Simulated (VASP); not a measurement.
# Be3Cd (P6_3/mmc) in VASP: single point with PBE

Aim: the single point of Be3Cd with PBE.

Program: VASP 6.6.1. These are calculated values, not measurements. Logs are shortened: lines on timing, memory, paths and dates and some standing lists are left out, and cuts for length are marked.

## 1. The cell of the first run

The structure is hexagonal, space group P6_3/mmc (No. 194). Conventional cell: a = 5.408 Å, b = 5.408 Å, c = 3.675 Å, α = 90.00°, β = 90.00°, γ = 120.00°. Be (site symmetry mm2) has 6 Be at 2.20 to 2.23 Å and 4 Cd at 2.61 to 2.72 Å within 2.9 Å. Cd (site symmetry -6m2) has 12 Be at 2.61 to 2.72 Å within 3.4 Å.

## 2. Single point, PBE

Contents of INCAR:

```
SYSTEM = Be3Cd
ALGO = Fast ; EDIFF = 1E-6
ENCUT = 520 ; GGA = PE
ISIF = 2 ; ISMEAR = 0
LASPH = .TRUE. ; LCHARG = .TRUE.
LELF = .TRUE. ; LREAL = .FALSE.
LVHAR = .TRUE. ; LWAVE = .FALSE.
NBANDS = 28 ; NELM = 80
PREC = Accurate ; SIGMA = 0.1
```

Contents of KPOINTS:

```
k-points
0
G
  12 12 10
  0 0 0
```

Contents of POSCAR:

```
Be3Cd
1.0
    5.4077600796      0.0000000000      0.0000000000
   -2.7038800398      4.6832576065      0.0000000000
    0.0000000000      0.0000000000      3.6753506880
Be Cd
6 2
Direct
    0.8644094759      0.7288189519      0.2500000000
    0.1355905241      0.8644094759      0.7500000000
    0.2711810481      0.1355905241      0.2500000000
    0.1355905241      0.2711810481      0.7500000000
    0.8644094759      0.1355905241      0.2500000000
    0.7288189519      0.8644094759      0.7500000000
    0.3333333333      0.6666666667      0.2500000000
    0.6666666667      0.3333333333      0.7500000000
```

Potentials or basis: VASP PAW PBE potentials, release 64 (Be, Cd).

Command:

```console
$ cat potpaw_PBE.64/Be/POTCAR potpaw_PBE.64/Cd/POTCAR > POTCAR
$ mpirun -np 1 vasp_std > vasp.out
```

OUTCAR:

```text
SYSTEM = Be3Cd
   EDIFF = 1E-6
   ENCUT = 520
   GGA = PE
   ISIF = 2
   ISMEAR = 0
   LASPH = .TRUE.
   LREAL = .FALSE.
   NELM = 80
   PREC = Accurate

 ion  position               nearest neighbor table
   1  0.864  0.729  0.250-   3 2.20   5 2.20   6 2.23   6 2.23   2 2.23   2 2.23   8 2.61   8 2.61
                             7 2.72   7 2.72
   2  0.136  0.864  0.750-   4 2.20   6 2.20   3 2.23   3 2.23   1 2.23   1 2.23   7 2.61   7 2.61
                             8 2.72   8 2.72
   3  0.271  0.136  0.250-   1 2.20   5 2.20   4 2.23   4 2.23   2 2.23   2 2.23   8 2.61   8 2.61
                             7 2.72   7 2.72
   4  0.136  0.271  0.750-   2 2.20   6 2.20   3 2.23   3 2.23   5 2.23   5 2.23   7 2.61   7 2.61
                             8 2.72   8 2.72
   5  0.864  0.136  0.250-   1 2.20   3 2.20   6 2.23   6 2.23   4 2.23   4 2.23   8 2.61   8 2.61
                             7 2.72   7 2.72
   6  0.729  0.864  0.750-   4 2.20   2 2.20   1 2.23   1 2.23   5 2.23   5 2.23   7 2.61   7 2.61
                             8 2.72   8 2.72
   7  0.333  0.667  0.250-   2 2.61   2 2.61   4 2.61   4 2.61   6 2.61   6 2.61   5 2.72   3 2.72
                             3 2.72   5 2.72   1 2.72   1 2.72   8 3.62   8 3.62   8 3.62   8 3.62
   8  0.667  0.333  0.750-   5 2.61   5 2.61   1 2.61   1 2.61   3 2.61   3 2.61   2 2.72   6 2.72
                             6 2.72   2 2.72   4 2.72   4 2.72   7 3.62   7 3.62   7 3.62   7 3.62

  LATTYP: Found a hexagonal cell.
 ALAT       =     5.4077600796
 C/A-ratio  =     0.6796438144

  Lattice vectors:

 A1 = (   5.4077600796,   0.0000000000,   0.0000000000)
 A2 = (  -2.7038800398,   4.6832576065,   0.0000000000)
 A3 = (   0.0000000000,   0.0000000000,   3.6753506880)

Analysis of symmetry for initial positions (statically):
=====================================================================
 Subroutine PRICEL returns:
 Original cell was already a primitive cell.

 Routine SETGRP: Setting up the symmetry group for a
 hexagonal supercell.

 Subroutine GETGRP returns: Found 24 space group operations
 (whereof 12 operations were pure point group operations)
 out of a pool of 24 trial point group operations.

The static configuration has the point symmetry D_3d.
 The point group associated with its full space group is D_6h.

Analysis of symmetry for dynamics (positions and initial velocities):
=====================================================================
 Subroutine PRICEL returns:
 Original cell was already a primitive cell.

 Routine SETGRP: Setting up the symmetry group for a
 hexagonal supercell.

 Subroutine GETGRP returns: Found 24 space group operations
 (whereof 12 operations were pure point group operations)
 out of a pool of 24 trial point group operations.

The dynamic configuration has the point symmetry D_3d.
 The point group associated with its full space group is D_6h.

 Subroutine INISYM returns: Found 24 space group operations
 (whereof 12 operations are pure point group operations),
 and found     1 'primitive' translations

----------------------------------------------------------------------------------------

                                     Primitive cell

  volume of cell :      93.0817

  direct lattice vectors                    reciprocal lattice vectors
     5.407760080  0.000000000  0.000000000     0.184919446  0.106763292  0.000000000
    -2.703880040  4.683257606  0.000000000     0.000000000  0.213526584  0.000000000
     0.000000000  0.000000000  3.675350688     0.000000000  0.000000000  0.272082880

  length of vectors
     5.407760080  5.407760080  3.675350688     0.213526584  0.213526584  0.272082880

  position of ions in fractional coordinates (direct lattice)
     0.864409476  0.728818952  0.250000000
     0.135590524  0.864409476  0.750000000
     0.271181048  0.135590524  0.250000000
     0.135590524  0.271181048  0.750000000
     0.864409476  0.135590524  0.250000000
     0.728818952  0.864409476  0.750000000
     0.333333333  0.666666667  0.250000000
     0.666666667  0.333333333  0.750000000

  ion indices of the primitive-cell ions
   primitive index   ion index
                 1           1
                 2           2
                 3           3
                 4           4
                 5           5
                 6           6
                 7           7
                 8           8

----------------------------------------------------------------------------------------

 KPOINTS: k-points

Automatic generation of k-mesh.
 Grid dimensions read from file:
 generate k-points for:   12   12   10

 Generating k-lattice:

  Cartesian coordinates                     Fractional coordinates (reciprocal lattice)
     0.015409954  0.008896941  0.000000000     0.083333333  0.000000000  0.000000000
     0.000000000  0.017793882  0.000000000     0.000000000  0.083333333  0.000000000
     0.000000000  0.000000000  0.027208288     0.000000000  0.000000000  0.100000000

  Length of vectors
     0.017793882  0.017793882  0.027208288

  Shift w.r.t. Gamma in fractional coordinates (k-lattice)
     0.000000000  0.000000000  0.000000000

 Subroutine IBZKPT returns following result:
 ===========================================

 Found    114 irreducible k-points:

 Following reciprocal coordinates:
            Coordinates               Weight
  0.000000  0.000000  0.000000      1.000000
  0.083333  0.000000  0.000000      6.000000
  0.166667 -0.000000  0.000000      6.000000
  0.250000  0.000000  0.000000      6.000000
  0.333333  0.000000  0.000000      6.000000
  0.416667 -0.000000  0.000000      6.000000
[... 16 lines left out ...]
  0.250000  0.000000  0.100000     12.000000
  0.333333  0.000000  0.100000     12.000000
 [... further k-points ...]
   k-points           NKPTS =    114   k-points in BZ     NKDIM =    114   number of bands    NBANDS=     28
   number of dos      NEDOS =    301   number of ions     NIONS =      8
   total plane-waves  NPLWV =  44800
   dimension x,y,z NGX =    40 NGY =   40 NGZ =   28
   dimension x,y,z NGXF=    80 NGYF=   80 NGZF=   56
   ions per type =               6   2
   NGX,Y,Z   is equivalent  to a cutoff of  12.30, 12.30, 12.67 a.u.
   NGXF,Y,Z  is equivalent  to a cutoff of  24.59, 24.59, 25.33 a.u.
 SYSTEM =  Be3Cd
   PREC   = accura    normal or accurate (medium, high low for compatibility)
   ISTART =      0    job   : 0-new  1-cont  2-samecut
   ICHARG =      2    charge: 1-file 2-atom 10-const
   ISPIN  =      1    spin polarized calculation?
   LNONCOLLINEAR =      F non collinear calculations
   LSORBIT =      F    spin-orbit coupling
   LASPH  =      T    aspherical Exc in radial PAW
   ENCUT  =  520.0 eV  38.22 Ry    6.18 a.u.  10.05 10.05  6.83*2*pi/ulx,y,z
   NELM   =     80;   NELMIN=  2; NELMDL= -5     # of ELM steps
   EDIFF  = 0.1E-05   stopping-criterion for ELM
   LREAL  =      F    real-space projection
   EDIFFG = 0.1E-04   stopping-criterion for IOM
   NSW    =      0    number of steps for IOM
   IBRION =     -1    ionic relax: 0-MD 1-quasi-New 2-CG
   NFREE  =      0    steps in history (QN), initial steepest desc. (CG)
   ISIF   =      2    stress and relaxation
   ISYM   =      2    0-nonsym 1-usesym 2-fastsym
   POTIM  = 0.5000    time-step for ionic-motion
   TEBEG  =    0.0;   TEEND  =   0.0 temperature during run
   PSTRESS=    0.0 pullay stress
   NELECT =      36.0000    total number of electrons
   NUPDOWN=      -1.0000    fix difference up-down
   EMIN   =  10.00;   EMAX   =-10.00  energy-range for DOS
   EFERMI =   0.00;   METHOD = LEGACY
   ISMEAR =     0;   SIGMA  =   0.10  broadening in eV -4-tet -1-fermi 0-gaus
   EFERMI_NEDOS =   21; number of points for ismear=-14 and -15
   IALGO  =     68    algorithm
   IMIX   =      4    mixing-type and parameters
     AMIX     =   0.40;   BMIX     =  1.00
     AMIX_MAG =   1.60;   BMIX_MAG =  1.00
  volume/ion in A,a.u.               =      11.64        78.52
  Fermi-wavevector in a.u.,A,eV,Ry     =   1.192763  2.253996 19.356793  1.422684
  Thomas-Fermi vector in A             =   2.328794
   LORBIT       =      0    0 simple, 1 ext, 2 COOP (PROOUT), +10 PAW based schemes
   GGA     = PE    functional components
   LHFCALC =     F    Hartree Fock is set to
   AEXX    =    0.0000 exact exchange contribution
   IVDW    =     0    specifies the selected vdW correction
   LEPSILON=     F    determine dielectric tensor
   LRPA    =     F    only Hartree local field effects (RPA)
 non-spin polarized calculation
 RMM-DIIS sequential band-by-band and
 Gauss-broadening in eV      SIGMA  =   0.10
  energy-cutoff  :      520.00
  volume of cell :       93.08
 maximum number of plane-waves:      2526
   NGX = 21   NGY = 21   NGZ = 13

 number of electron      36.0000000 magnetization

 Free energy of the ion-electron system (eV)
  ---------------------------------------------------
  ext. energy  EPLUGINS =         0.00000000
  ---------------------------------------------------
  free energy    TOTEN  =       -21.67643273 eV

  energy without entropy =      -21.67372950  energy(sigma->0) =      -21.67508111

 E-fermi :   5.2638     XC(G=0): -10.7723

 val. band max:        5.2580409127   @ k =   0.3333   0.2500   0.4000
 cond. band min:       5.2987375953   @ k =   0.3333   0.3333   0.1000
 fundamental gap:      0.0406966825
 Fermi energy:         5.2637589617

 k-point     1 :       0.0000    0.0000    0.0000
  band No.  band energies     occupation
      1      -5.3426      2.00000
      2      -4.5770      2.00000
      3      -4.4472      2.00000
      4      -4.4472      2.00000
      5      -4.2773      2.00000
      6      -4.2767      2.00000
[... 20 lines left out ...]
     27      11.8146      0.00000
     28      11.8150      0.00000

 k-point     2 :       0.0833    0.0000    0.0000
  band No.  band energies     occupation
      1      -5.3027      2.00000
      2      -4.5740      2.00000
      3      -4.4662      2.00000
      4      -4.4449      2.00000
      5      -4.2818      2.00000
      6      -4.2781      2.00000
[... 20 lines left out ...]
     27      11.7055      0.00000
     28      11.7595      0.00000

 k-point     3 :       0.1667   -0.0000    0.0000
  band No.  band energies     occupation
      1      -5.1874      2.00000
      2      -4.5676      2.00000
      3      -4.5011      2.00000
      4      -4.4390      2.00000
      5      -4.2946      2.00000
      6      -4.2887      2.00000
[... 20 lines left out ...]
     27      11.4684      0.00000
     28      11.6415      0.00000

 k-point     4 :       0.2500    0.0000    0.0000
  band No.  band energies     occupation
      1      -5.0196      2.00000
      2      -4.5619      2.00000
      3      -4.5069      2.00000
      4      -4.4316      2.00000
      5      -4.3104      2.00000
      6      -4.3095      2.00000
[... 20 lines left out ...]
     27      11.2872      0.00000
     28      11.5182      0.00000

 k-point     5 :       0.3333    0.0000    0.0000
  band No.  band energies     occupation
      1      -4.8795      2.00000
      2      -4.5203      2.00000
      3      -4.4495      2.00000
      4      -4.4251      2.00000
      5      -4.3271      2.00000
      6      -4.3246      2.00000
[... 20 lines left out ...]
     27      11.1965      0.00000
     28      11.4064      0.00000

 k-point     6 :       0.4167   -0.0000    0.0000
  band No.  band energies     occupation
      1      -4.8384      2.00000
      2      -4.4796      2.00000
      3      -4.4208      2.00000
      4      -4.3999      2.00000
      5      -4.3343      2.00000
      6      -4.2967      2.00000
[... 463 lines left out ...]
      5      -4.2662      2.00000
      6      -4.2636      2.00000
[... 20 lines left out ...]
     27      12.0511      0.00000
     28      12.1358      0.00000

 k-point    22 :       0.1667   -0.0000    0.1000
  band No.  band energies     occupation
      1      -5.1113      2.00000
      2      -4.5331      2.00000
      3      -4.4931      2.00000
      4      -4.4609      2.00000
      5      -4.2803      2.00000
      6      -4.2739      2.00000
[... 20 lines left out ...]
     27      11.7120      0.00000
     28      11.9822      0.00000

 k-point    23 :       0.2500    0.0000    0.1000
  band No.  band energies     occupation
      1      -4.9614      2.00000
      2      -4.5244      2.00000
      3      -4.4751      2.00000
      4      -4.4486      2.00000
      5      -4.3028      2.00000
      6      -4.2883      2.00000
[... 20 lines left out ...]
     27      11.4080      0.00000
     28      11.8439      0.00000

 k-point    24 :       0.3333    0.0000    0.1000
  band No.  band energies     occupation
      1      -4.8482      2.00000
      2      -4.4840      2.00000
      3      -4.4343      2.00000
      4      -4.4060      2.00000
      5      -4.3268      2.00000
      6      -4.3119      2.00000
[... 20 lines left out ...]
     27      11.1984      0.00000
     28      11.6480      0.00000

 [... further k-points ...]
[... 5 lines left out ...]
  --------------------------------------------------------------------------------------
  -------------------------------------------------------------------------------------
  Total        0.1640681      0.1640681      0.1549316     -0.0000000     -0.0000000      0.0000000
  in kB        2.8240371      2.8240371      2.6667743     -0.0000000     -0.0000000      0.0000000
  external PRESSURE =       2.7716161 kB  Pullay stress =       0.0000000 kB

 VOLUME and BASIS-vectors are now :
 -----------------------------------------------------------------------------
  energy-cutoff  :      520.00
  volume of cell :       93.08
      direct lattice vectors                 reciprocal lattice vectors
     5.407760080  0.000000000  0.000000000     0.184919446  0.106763292  0.000000000
    -2.703880040  4.683257606  0.000000000     0.000000000  0.213526584  0.000000000
     0.000000000  0.000000000  3.675350688     0.000000000  0.000000000  0.272082880

 POSITION                                       TOTAL-FORCE (eV/Angst)
 -----------------------------------------------------------------------------------
      2.70388      3.41325      0.91884         0.000000     -0.003475     -0.000000
     -1.60402      4.04825      2.75651         0.003009     -0.001737     -0.000000
      1.09986      0.63501      0.91884         0.003009      0.001737      0.000000
      0.00000      1.27001      2.75651         0.000000      0.003475      0.000000
      4.30790      0.63501      0.91884        -0.003009      0.001737      0.000000
      1.60402      4.04825      2.75651        -0.003009     -0.001737     -0.000000
     -0.00000      3.12217      0.91884         0.000000     -0.000000      0.000000
      2.70388      1.56109      2.75651         0.000000     -0.000000      0.000000
 -----------------------------------------------------------------------------------
    total drift:                                0.000000     -0.000000      0.000000

  FREE ENERGIE OF THE ION-ELECTRON SYSTEM (eV)
  ---------------------------------------------------
  free  energy   TOTEN  =       -21.6764327290 eV

  energy  without entropy=      -21.6737294990  energy(sigma->0) =      -21.67508111
```

It took 4.5 min on 1 thread of AMD EPYC 7R13 (Zen 3), shared host; peak memory 0.34 GiB.

What came out:

```yaml
Free_energy: -21.6764 eV
Pressure: 0.3 GPa
Largest_force: 0.003 eV/Å
Band_gap_on_the_k_mesh: zero (bands 18 and 19 overlap by 2.01 eV)
```

Forces in eV/Å, atoms in the order of the input:
```
Be   0.000 -0.003  0.000
Be   0.003 -0.002  0.000
Be   0.003  0.002  0.000
Be   0.000  0.003  0.000
Be  -0.003  0.002  0.000
Be  -0.003 -0.002  0.000
Cd   0.000  0.000  0.000
Cd   0.000  0.000  0.000
```

The gap in the log of VASP goes by the Fermi energy; the results here count the filled bands.